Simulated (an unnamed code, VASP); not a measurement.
**MnSb: VASP beside the unnamed code**

```
CELL_PARAMETERS angstrom
4.14000 0.00000 0.00000
-2.07000 3.58535 0.00000
0.00000 0.00000 5.79000
ATOMIC_POSITIONS crystal
Sb 0.33333 0.66667 0.25000
Sb 0.66667 0.33333 0.75000
Mn 0.00000 0.00000 0.00000
Mn 0.00000 0.00000 0.50000
```

Alike in both runs: task single point; functional r2SCAN; k mesh 8 × 8 × 5; occupations fermi-dirac, width 0.05 eV; collinear spin.

|  | VASP | unnamed code |
| --- | --- | --- |
| version | VASP 6.6.1 | unnamed code |
| potentials or method | VASP PAW PBE potentials, release 64 (Sb, Mn_pv) | PAW, plane waves, scalar-relativistic |
| plane-wave cutoff (eV) | 520 | 500 |
| valence electrons in the cell | 36 | 60 |

```csv
,VASP,unnamed code,unnamed code less VASP
pressure (GPa),0.2,0.1,-0.08
"traceless stress, the component that is largest in VASP (GPa)",-0.12,-0.07,+0.045
net moment per atom (μB),1.84,1.84,+0.001
size of the moment on the site where the two differ most (μB),3.82,3.85,+0.037
```

VASP's potentials were made for PBE, not for r2SCAN. Site moments also hang on the region over which each program counts them. The functional is the same, so the differences come from potentials, cutoffs and numerics. VASP's potentials hold 36 valence electrons a cell and the unnamed code's 60, so a difference there can come from the potentials and not from the codes. The unnamed code's warnings: stability check not made.

Spin-orbit coupling is off throughout.

Run times:

- unnamed code: 20 s of wall time on 2 threads of an Intel Xeon at 2.7 GHz, started by `dft run input.yaml --threads 2 --pin off --max-ram 5120MiB --backend cpu --events-out ev --progress --plain --runs-dir out`.

Each run was timed once on a shared host, so it is rough. A time includes anything else that the run computed. The unnamed code was a development build. These times show the scale of the cost.
